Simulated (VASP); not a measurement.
# CdS (F-43m) in VASP: further runs

Runs on CdS. Level: LDA. Tasks: elastic constants.

Everything below comes from runs of VASP 6.6.1. Logs are shortened: lines on timing, memory, paths and dates and some standing lists are left out, and cuts for length are marked.

## 1. The cell of the first run

The structure is cubic, space group F-43m (No. 216). The conventional cell has a = 5.544 Å, b = 5.544 Å, c = 5.544 Å, α = 90.00°, β = 90.00°, γ = 90.00°. Within 3.2 Å of Cd (site symmetry -43m) lie 4 S at 2.40 Å. S (site symmetry -43m) has 4 Cd at 2.40 Å within 3.2 Å.

## 2. Elastic constants, LDA

The input, INCAR:

```
SYSTEM = CdS
  ALGO = Normal
  EDIFF = 1E-8
  ENCUT = 600
  GGA = CA
  IBRION = 6
  ISIF = 3
  ISMEAR = 0
  LASPH = .TRUE.
  LCHARG = .TRUE.
  LREAL = .FALSE.
  LWAVE = .FALSE.
  NELM = 80
  NFREE = 2
  NSW = 1
  POTIM = 0.015
  PREC = Accurate
  SIGMA = 0.01
```

The input, KPOINTS:

```
k-points
0
G
  8 8 8
  0 0 0
```

The input, POSCAR:

```
CdS
1.0
    0.0000000000      2.7718631480      2.7718631480
    2.7718631480      0.0000000000      2.7718631480
    2.7718631480      2.7718631480      0.0000000000
Cd S
1 1
Direct
    0.0000000000      0.0000000000      0.0000000000
    0.7500000000      0.7500000000      0.7500000000
```

Potentials or basis: VASP PAW LDA potentials, release 64 (Cd, S).

The run is started by

```console
$ cat potpaw_LDA.64/Cd/POTCAR potpaw_LDA.64/S/POTCAR > POTCAR
$ mpirun -np 1 vasp_std > vasp.out
```

OUTCAR:

```text
SYSTEM = CdS
   EDIFF = 1E-8
   ENCUT = 600
   GGA = CA
   IBRION = 6
   ISIF = 3
   ISMEAR = 0
   LASPH = .TRUE.
   LREAL = .FALSE.
   NELM = 80
   NFREE = 2
   NSW = 1
   POTIM = 0.015
   PREC = Accurate

 ion  position               nearest neighbor table
   1  0.000  0.000  0.000-   2 2.40   2 2.40   2 2.40   2 2.40
   2  0.750  0.750  0.750-   1 2.40   1 2.40   1 2.40   1 2.40

  LATTYP: Found a face centered cubic cell.
 ALAT       =     5.5437262960

  Lattice vectors:

 A1 = (   0.0000000000,   2.7718631480,   2.7718631480)
 A2 = (   2.7718631480,   0.0000000000,   2.7718631480)
 A3 = (   2.7718631480,   2.7718631480,   0.0000000000)

Analysis of symmetry for initial positions (statically):
=====================================================================
 Subroutine PRICEL returns:
 Original cell was already a primitive cell.

 Routine SETGRP: Setting up the symmetry group for a
 face centered cubic supercell.

 Subroutine GETGRP returns: Found 24 space group operations
 (whereof 24 operations were pure point group operations)
 out of a pool of 48 trial point group operations.

The static configuration has the point symmetry T_d .

Analysis of symmetry for dynamics (positions and initial velocities):
=====================================================================
 Subroutine PRICEL returns:
 Original cell was already a primitive cell.

 Routine SETGRP: Setting up the symmetry group for a
 face centered cubic supercell.

 Subroutine GETGRP returns: Found 24 space group operations
 (whereof 24 operations were pure point group operations)
 out of a pool of 48 trial point group operations.

The dynamic configuration has the point symmetry T_d .

 Subroutine INISYM returns: Found 24 space group operations
 (whereof 24 operations are pure point group operations),
 and found     1 'primitive' translations

----------------------------------------------------------------------------------------

                                     Primitive cell

  volume of cell :      42.5937

  direct lattice vectors                    reciprocal lattice vectors
     0.000000000  2.771863148  2.771863148    -0.180384086  0.180384086  0.180384086
     2.771863148  0.000000000  2.771863148     0.180384086 -0.180384086  0.180384086
     2.771863148  2.771863148  0.000000000     0.180384086  0.180384086 -0.180384086

  length of vectors
     3.920006457  3.920006457  3.920006457     0.312434402  0.312434402  0.312434402

  position of ions in fractional coordinates (direct lattice)
     0.000000000  0.000000000  0.000000000
     0.750000000  0.750000000  0.750000000

  ion indices of the primitive-cell ions
   primitive index   ion index
                 1           1
                 2           2

----------------------------------------------------------------------------------------

 KPOINTS: k-points

Automatic generation of k-mesh.
 Grid dimensions read from file:
 generate k-points for:    8    8    8

 Generating k-lattice:

  Cartesian coordinates                     Fractional coordinates (reciprocal lattice)
    -0.022548011  0.022548011  0.022548011     0.125000000  0.000000000  0.000000000
[... 111 lines left out ...]

  FORCE on cell =-STRESS in cart. coord.  units (eV):
  Direction    XX          YY          ZZ          XY          YZ          ZX
  --------------------------------------------------------------------------------------
  -------------------------------------------------------------------------------------
  Total        2.8759118      2.8759118      2.8759118     -0.0000000     -0.0000000      0.0000000
  in kB      108.1784621    108.1784621    108.1784621     -0.0000000     -0.0000000      0.0000000
  external PRESSURE =     108.1784621 kB  Pullay stress =       0.0000000 kB
[... 89 lines left out ...]
  FREE ENERGIE OF THE ION-ELECTRON SYSTEM (eV)
  ---------------------------------------------------
  free  energy   TOTEN  =        -7.1939113363 eV

  energy  without entropy=       -7.1939113363  energy(sigma->0) =       -7.19391134

[... ionic steps 4 to 14 ...]

--------------------------------------- Ionic step       15  -------------------------------------------

 number of electron      18.0000000 magnetization

------------------------ aborting loop because EDIFF is reached ----------------------------------------
[... 67 lines left out ...]
--------------------------------------- Ionic step       17  -------------------------------------------

 number of electron      18.0000001 magnetization

 Free energy of the ion-electron system (eV)
  ---------------------------------------------------
  ext. energy  EPLUGINS =         0.00000000
  ---------------------------------------------------
  free energy    TOTEN  =        -7.23971831 eV

  energy without entropy =       -7.23971831  energy(sigma->0) =       -7.23971831

 E-fermi :   2.6555     XC(G=0): -10.2974

 val. band max:        2.6127746685   @ k =   0.0000   0.0000   0.0000
 cond. band min:       3.8205301511   @ k =   0.0000   0.0000   0.0000
 fundamental gap:      1.2077554826
 Fermi energy:         2.6554904065

 k-point     1 :       0.0000    0.0000    0.0000
  band No.  band energies     occupation
      1     -10.8273      2.00000
      2      -5.9184      2.00000
      3      -5.9020      2.00000
      4      -5.8857      2.00000
      5      -5.1796      2.00000
      6      -5.1793      2.00000
      7       2.6120      2.00000
      8       2.6122      2.00000
      9       2.6128      2.00000
     10       3.8205      0.00000
     11       8.8744      0.00000
     12       8.8773      0.00000
     13       8.8812      0.00000
[... 354 lines left out ...]
  band No.  band energies     occupation
      1     -10.1326      2.00000
      2      -5.6817      2.00000
      3      -5.6185      2.00000
      4      -5.2336      2.00000
      5      -5.1407      2.00000
      6      -4.4627      2.00000
      7      -2.5301      2.00000
      8       0.1012      2.00000
      9       0.9594      2.00000
     10       7.1804      0.00000
     11       8.0877      0.00000
     12       9.9294      0.00000
     13      11.0775      0.00000

 [... further k-points ...]

------------------------ aborting loop because EDIFF is reached ----------------------------------------

  FORCE on cell =-STRESS in cart. coord.  units (eV):
  Direction    XX          YY          ZZ          XY          YZ          ZX
  --------------------------------------------------------------------------------------
  -------------------------------------------------------------------------------------
  Total        2.8753640      2.8794713      2.8794713      0.0000000     -0.1961755      0.0000000
  in kB      108.1578540    108.3123526    108.3123526      0.0000000     -7.3792128      0.0000000
  external PRESSURE =     108.2608531 kB  Pullay stress =       0.0000000 kB
[... 17 lines left out ...]
  FREE ENERGIE OF THE ION-ELECTRON SYSTEM (eV)
  ---------------------------------------------------
  free  energy   TOTEN  =        -7.2397183125 eV

  energy  without entropy=       -7.2397183125  energy(sigma->0) =       -7.23971831

 INTERNAL STRAIN TENSORS FROM STRAINED CELLS
 ============================================

 INTERNAL STRAIN TENSOR FOR ION    1 for displacements in x,y,z  (eV/Angst):
          X           Y           Z          XY          YZ          ZX
  --------------------------------------------------------------------------------
  x     0.00000     0.00000    -0.00000     0.00000   -13.08297     0.00000
  y     0.00000    -0.00000    -0.00000     0.00000    -0.00000   -13.08195
  z     0.00000     0.00000    -0.00000   -13.08380     0.00000     0.00000

 INTERNAL STRAIN TENSORS FROM DISPLACED ATOMS
 ============================================

 INTERNAL STRAIN TENSOR FOR ION    1 for displacements in x,y,z  (eV/Angst):
          X           Y           Z          XY          YZ          ZX
  --------------------------------------------------------------------------------
  x    -0.00000    -0.00000    -0.00000     0.00000   -13.08015     0.00000
  y     0.00000     0.00000     0.00000     0.00000     0.00000   -13.08015
  z    -0.00000    -0.00000    -0.00000   -13.08015     0.00000     0.00000

 INTERNAL STRAIN TENSOR FOR ION    2 for displacements in x,y,z  (eV/Angst):
          X           Y           Z          XY          YZ          ZX
  --------------------------------------------------------------------------------
  x    -0.00000     0.00000     0.00000     0.00000    13.07583     0.00000
  y     0.00000    -0.00000     0.00000     0.00000     0.00000    13.07583
  z     0.00000     0.00000    -0.00000    13.07583     0.00000     0.00000

 Eigenvectors and eigenvalues of the dynamical matrix
 ----------------------------------------------------

   1 f  =    9.045381 THz    56.833807 2PiTHz  301.721446 cm-1    37.408675 meV
             X         Y         Z           dx          dy          dz
      0.000000  0.000000  0.000000    -0.471225    0.000000    0.000000
      4.157795  4.157795  4.157795     0.882013    0.000000    0.000000
[... 21 lines left out ...]
   6 f/i=    0.001169 THz     0.007345 2PiTHz    0.038996 cm-1     0.004835 meV
             X         Y         Z           dx          dy          dz
      0.000000  0.000000  0.000000     0.000000    0.000000    0.882013
      4.157795  4.157795  4.157795     0.000000    0.000000    0.471225

--------------------------------------------------------------------------------------------------------

 ELASTIC MODULI CONTR FROM IONIC RELAXATION (kBar)
 Direction    XX          YY          ZZ          XY          YZ          ZX
 --------------------------------------------------------------------------------
 XX          -0.0000     -0.0000     -0.0000     -0.0000     -0.0000      0.0000
 YY          -0.0000     -0.0000     -0.0000     -0.0000     -0.0000      0.0000
 ZZ          -0.0000     -0.0000     -0.0000     -0.0000     -0.0000      0.0000
 XY          -0.0000     -0.0000     -0.0000   -770.1318      0.0000      0.0000
 YZ          -0.0000     -0.0000     -0.0000      0.0000   -770.1318      0.0000
 ZX           0.0000      0.0000      0.0000      0.0000      0.0000   -770.1318
 --------------------------------------------------------------------------------

 TOTAL ELASTIC MODULI (kBar)
 Direction    XX          YY          ZZ          XY          YZ          ZX
 --------------------------------------------------------------------------------
 XX        1086.3819   1014.5500   1014.5500     -0.0000      0.0000     -0.0000
 YY        1014.5500   1086.3819   1014.5500     -0.0000     -0.0000     -0.0000
 ZZ        1014.5500   1014.5500   1086.3819      0.0000     -0.0000      0.0000
 XY          -0.0000     -0.0000      0.0000    159.0696      0.0000     -0.0000
 YZ           0.0000     -0.0000     -0.0000      0.0000    159.0696      0.0000
 ZX          -0.0000     -0.0000      0.0000     -0.0000      0.0000    159.0696
 --------------------------------------------------------------------------------
```

It took 15 min on 1 thread of Oxide Virtual Turin-like, shared host; peak memory 0.27 GiB.

Results:

| Quantity | Value |
| --- | --- |
| Elastic constants C11, C12, C44 | 119, 112, 16 GPa |
| Voigt bulk modulus | 115 GPa |
| Highest phonon frequency at Γ, LO-TO splitting left out | 302 cm⁻¹ |

Phonon frequencies in cm⁻¹ (negative: imaginary):
| q point | frequencies |
| --- | --- |
| (0.000, 0.000, 0.000) | 0 0 0 302 302 302 |

Elastic tensor in Voigt notation (GPa, in the Cartesian axes of the cell as first typed):
```
119 112 112   0   0   0
112 119 112   0   0   0
112 112 119   0   0   0
  0   0   0  16   0   0
  0   0   0   0  16   0
  0   0   0   0   0  16
```

Clamped-ion elastic tensor (GPa):
```
119 112 112   0   0   0
112 119 112   0   0   0
112 112 119   0   0   0
  0   0   0  93   0   0
  0   0   0   0  93   0
  0   0   0   0   0  93
```

Pressure term: the cell is under a pressure of 10.8 GPa, the mean of the first three numbers on the first "in kB" line of OUTCAR. By the convention of its IBRION = 6 tables, VASP leaves the pressure out of the nine constants of the upper-left block (C11, C12, …, C33). The slopes of stress against strain, which give the moduli and decide stability, include it. So 10.8 GPa was added to those nine, and the others, such as C44, are unchanged. That makes C11 119 GPa in place of 109, and the Voigt bulk modulus 115 GPa in place of 104. The table in the OUTCAR excerpt is as VASP printed it.

Caveat: the cell is under stress, which shifts elastic constants.

## 3. Elastic constants, LDA

This run uses another cell than the first one, of 21.91 Å³/atom.

The input, INCAR:

```
SYSTEM = CdS
PREC     = Accurate       ! precision mode
ENCUT    = 600            ! plane-wave cutoff, eV
EDIFF    = 1E-8           ! SCF threshold, eV
ISMEAR   = 0              ! smearing method
SIGMA    = 0.01           ! smearing width, eV
LREAL    = .False.        ! projectors in reciprocal space
LASPH    = .True.         ! aspherical terms in the spheres
NELM     = 100            ! most SCF steps
ALGO     = Normal         ! electronic algorithm
ISIF     = 3              ! what is computed and relaxed
LWAVE    = .False.        ! write WAVECAR
LCHARG   = .False.        ! write CHGCAR
GGA      = CA             ! functional
IBRION   = 6              ! ionic algorithm
NFREE    = 2            
POTIM    = 0.015          ! step
NSW      = 1              ! ionic steps
```

The input, KPOINTS:

```
Automatic mesh
0
Gamma
  8 8 8
  0 0 0
```

The input, POSCAR:

```
CdS
1.0
    0.0000000000      2.7982208046      2.7982208046
    2.7982208046      0.0000000000      2.7982208046
    2.7982208046      2.7982208046      0.0000000000
Cd S
1 1
Direct
    0.0000000000      0.0000000000      0.0000000000
    0.7500000000      0.7500000000      0.7500000000
```

Potentials or basis: VASP PAW LDA potentials, release 64 (Cd, S).

The run is started by

```console
$ cat potpaw_LDA.64/Cd/POTCAR potpaw_LDA.64/S/POTCAR > POTCAR
$ mpirun -np 1 vasp_std > vasp.out
```

OUTCAR:

```text
SYSTEM = CdS
   PREC = Accurate
   ENCUT = 600
   EDIFF = 1E-8
   ISMEAR = 0
   LREAL = .False.
   LASPH = .True.
   NELM = 100
   ISIF = 3
   GGA = CA
   IBRION = 6
   NFREE = 2
   POTIM = 0.015
   NSW = 1

 ion  position               nearest neighbor table
   1  0.000  0.000  0.000-   2 2.42   2 2.42   2 2.42   2 2.42
   2  0.750  0.750  0.750-   1 2.42   1 2.42   1 2.42   1 2.42
[... 833 lines left out ...]
             X         Y         Z           dx          dy          dz
      0.000000  0.000000  0.000000    -0.471523    0.000000    0.000000
      4.197331  4.197331  4.197331     0.881854    0.000000    0.000000
[... 21 lines left out ...]
   6 f/i=    0.004032 THz     0.025331 2PiTHz    0.134480 cm-1     0.016673 meV
             X         Y         Z           dx          dy          dz
      0.000000  0.000000  0.000000    -0.881854    0.000000    0.000000
      4.197331  4.197331  4.197331    -0.471523    0.000000    0.000000

--------------------------------------------------------------------------------------------------------

 ELASTIC MODULI CONTR FROM IONIC RELAXATION (kBar)
 Direction    XX          YY          ZZ          XY          YZ          ZX
 --------------------------------------------------------------------------------
 XX          -0.0000      0.0000      0.0000     -0.0000     -0.0000     -0.0000
 YY           0.0000     -0.0000     -0.0000     -0.0000      0.0000     -0.0000
 ZZ           0.0000     -0.0000     -0.0000     -0.0000      0.0000     -0.0000
 XY          -0.0000     -0.0000     -0.0000   -641.9208      0.0000      0.0000
 YZ          -0.0000      0.0000      0.0000      0.0000   -641.9208      0.0000
 ZX          -0.0000     -0.0000     -0.0000      0.0000      0.0000   -641.9208
 --------------------------------------------------------------------------------

 TOTAL ELASTIC MODULI (kBar)
 Direction    XX          YY          ZZ          XY          YZ          ZX
 --------------------------------------------------------------------------------
 XX        1016.4656    905.7170    905.7170     -0.0000     -0.0000      0.0000
 YY         905.7170   1016.4656    905.7170     -0.0000      0.0000      0.0000
 ZZ         905.7170    905.7170   1016.4656     -0.0000     -0.0000     -0.0000
 XY          -0.0000     -0.0000     -0.0000    198.9482      0.0000     -0.0000
 YZ          -0.0000      0.0000     -0.0000      0.0000    198.9482      0.0000
 ZX           0.0000      0.0000     -0.0000     -0.0000      0.0000    198.9482
 --------------------------------------------------------------------------------
```

OSZICAR:

```text
N       E                     dE             d eps       ncg     rms          rms(c)
DAV:   1     0.124364261966E+03    0.12436E+03   -0.10223E+04   754   0.146E+03
[... 202 lines left out ...]
DAV:   2    -0.731123487381E+01   -0.20410E-02   -0.23313E-02  2740   0.110E+00    0.148E-01
DAV:   3    -0.731111615654E+01    0.11872E-03   -0.26106E-04  2905   0.138E-01    0.812E-02
DAV:   4    -0.731109374660E+01    0.22410E-04   -0.14016E-04  2758   0.824E-02    0.159E-02
DAV:   5    -0.731109271092E+01    0.10357E-05   -0.32791E-05  2615   0.455E-02    0.179E-02
DAV:   6    -0.731109226823E+01    0.44269E-06   -0.23566E-06  2615   0.133E-02    0.845E-03
DAV:   7    -0.731109223928E+01    0.28951E-07   -0.18651E-07  3050   0.371E-03    0.789E-04
DAV:   8    -0.731109221685E+01    0.22427E-07   -0.98004E-08  2831   0.211E-03    0.772E-04
DAV:   9    -0.731109221795E+01   -0.11012E-08   -0.14605E-08  2120   0.861E-04
  17 F= -.73110922E+01 E0= -.73110922E+01  d E =-.109479E-15
```

stdout:

```text
POSCAR found type information on POSCAR CdS
 POSCAR found :  2 types and       2 ions
 scaLAPACK will be used
 LDA part: xc-table for (Slater(with rela. corr.)+CA(PZ))
 , standard interpolation
 POSCAR, INCAR and KPOINTS ok, starting setup
 FFT: planning ... GRIDC
 FFT: planning ... GRID_SOFT
 FFT: planning ... GRID
 WAVECAR not read
 entering main loop
 Found     2 degrees of freedom:
 Adding 6 more for cell shape distortion
 Finite differences POTIM= 0.01500 DOF=   8
 bond charge predicted
 Finite differences progress:
 bond charge predicted
 Finite differences progress:
 bond charge predicted
 Finite differences progress:
 bond charge predicted
 Finite differences progress:
 bond charge predicted
 Finite differences progress:
 bond charge predicted
 Finite differences progress:
 bond charge predicted
 Finite differences progress:
 bond charge predicted
 Finite differences progress:
 bond charge predicted
 Finite differences progress:
 bond charge predicted
 Finite differences progress:
 bond charge predicted
 Finite differences progress:
 bond charge predicted
 Finite differences progress:
 bond charge predicted
 Finite differences progress:
 bond charge predicted
 Finite differences progress:
 bond charge predicted
 Finite differences progress:
 bond charge predicted
 Finite differences progress:
```

Wall time 15 min (1 thread of Oxide Virtual Turin-like, shared host); peak memory 0.28 GiB.

Results:

```
Elastic constants C11, C12, C44                         : 109, 98, 20 GPa
Voigt bulk modulus                                      : 102 GPa
Highest phonon frequency at Γ, LO-TO splitting left out : 288 cm⁻¹
```

Phonon frequencies in cm⁻¹ (negative: imaginary):
| q point | frequencies |
| --- | --- |
| (0.000, 0.000, 0.000) | 0 0 0 288 288 288 |

Elastic tensor in Voigt notation (GPa, in the Cartesian axes of the cell as first typed):
```
109  98  98   0   0   0
 98 109  98   0   0   0
 98  98 109   0   0   0
  0   0   0  20   0   0
  0   0   0   0  20   0
  0   0   0   0   0  20
```

Clamped-ion elastic tensor (GPa):
```
109  98  98   0   0   0
 98 109  98   0   0   0
 98  98 109   0   0   0
  0   0   0  84   0   0
  0   0   0   0  84   0
  0   0   0   0   0  84
```

Pressure term: here the cell is under a pressure of 7.7 GPa, so 7.7 GPa was added to the nine constants of the upper-left block (C11, C12, …, C33). That makes C11 109 GPa in place of 102, and the Voigt bulk modulus 102 GPa in place of 94. The table in the OUTCAR excerpt is as VASP printed it.

Caveat: the cell is under stress, which shifts elastic constants.
